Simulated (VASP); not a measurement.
Wanted: the native input for a VASP 6.6.1 run.

```
Task                   : single point
Functional             : PBE
Potentials or basis    : VASP PAW PBE potentials, release 64 (Os)
Cutoff                 : 520 eV
k mesh                 : 15 × 15 × 4
Occupations            : fermi-dirac, width 0.1 eV
Spin                   : no spin polarisation
Dipole correction      : no
Further INCAR settings : ALGO = Normal; EDIFF = 1e-07; NBANDS = 24
```

The structure of Os lies in POSCAR:

```
Os
1.0
    2.8482794509      0.0000000000      0.0000000000
   -1.4241397255      2.4666823616      0.0000000000
    0.0000000000      0.0000000000      9.1431306359
Os
4
Direct
    1.0000000000      1.0000000000      0.0000000000
    1.0000000000      0.0000000000      0.5000000000
    0.3333333333      0.6666666667      0.2500000000
    0.6666666667      0.3333333333      0.7500000000
```

These files were run (other wordings do the same):

INCAR

```
  ALGO = Normal
  EDIFF = 1E-7
  ENCUT = 520
  GGA = PE
  ISIF = 2
  ISMEAR = -1
  LASPH = True
  LCHARG = False
  LREAL = False
  LWAVE = False
  NBANDS = 24
  NELM = 100
  PREC = Accurate
  SIGMA = 0.1
```

KPOINTS

```
k-points
0
Gamma
  15 15 4
```

Potentials or basis: VASP PAW PBE potentials, release 64 (Os).

Command:

```bash
$ cat potpaw_PBE.64/Os/POTCAR > POTCAR
$ mpirun -np 1 vasp_std > vasp.out
```

Results of the run:

- Pressure: -34.3 GPa
- Band gap on the k mesh: zero (bands 16 and 17 overlap by 2.86 eV)

Caveat: the cell stands under tension; spin-orbit coupling is left out, which moves the levels of the heavy elements.

It took 2.8 min on 1 thread of AMD EPYC 7R43 64-Core Processor (Zen 3), on a shared host, peak memory 0.21 GiB.
